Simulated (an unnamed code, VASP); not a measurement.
**Ta6F: VASP beside the unnamed code**

```
Ta F
1.0
     4.60022    0.00000    0.00000
    -2.30011    3.98391    0.00000
     0.00000    0.00000   21.40177
Ta F
6 1
Direct
  0.66667 0.33333 0.18690
  0.33333 0.66667 0.23078
  0.00000 0.00000 0.27465
  0.66667 0.33333 0.31578
  0.33333 0.66667 0.35436
  0.00000 0.00000 0.39257
  0.66667 0.33333 0.42715
```

Alike in both runs: task single point; functional LDA; k mesh 6 × 6 × 1; occupations gaussian, width 0.1 eV; collinear spin.

|  | VASP | unnamed code |
| --- | --- | --- |
| version | VASP 6.6.1 | unnamed code |
| potentials or method | VASP PAW LDA potentials, release 64 (Ta_pv, F), cutoff 520 eV | scalar-relativistic, plane waves, PAW |
| valence electrons in the cell | 73 | 85 |

|  | VASP | unnamed code | unnamed code less VASP |
| --- | --- | --- | --- |
| gap on the k mesh at the Fermi level (eV) | none | none | - |
| rms of the force components (eV/Å) | 0.692 | 0.689 | -0.0033 |
| net moment per atom (μB) | 0.00 | 0.00 | 0.000 |

LDA's correlation is that of Perdew and Zunger in VASP and of Perdew and Wang (1992) in the unnamed code. Atom by atom the forces differ by 0.027 eV/Å (rms over components). A gap of «none» marks a metal or a gap that the smearing closes. VASP's potentials hold 73 valence electrons a cell and the unnamed code's 85, so a difference there can come from the potentials and not from the codes. The unnamed code's warnings: seeded moment not kept.

Spin-orbit coupling is off throughout.

Run times:

- unnamed code: 51 s of wall time on 2 threads of an Arm Neoverse N1, started by `dft run input.yaml --threads 2 --pin off --max-ram 6144MiB --backend cpu --events-out ev --progress --plain --runs-dir out`.

Each time is that of a single run on a shared host, so it is rough. A run may also have computed things that aren't shown. The unnamed code was a development build. These times show the scale of the cost.
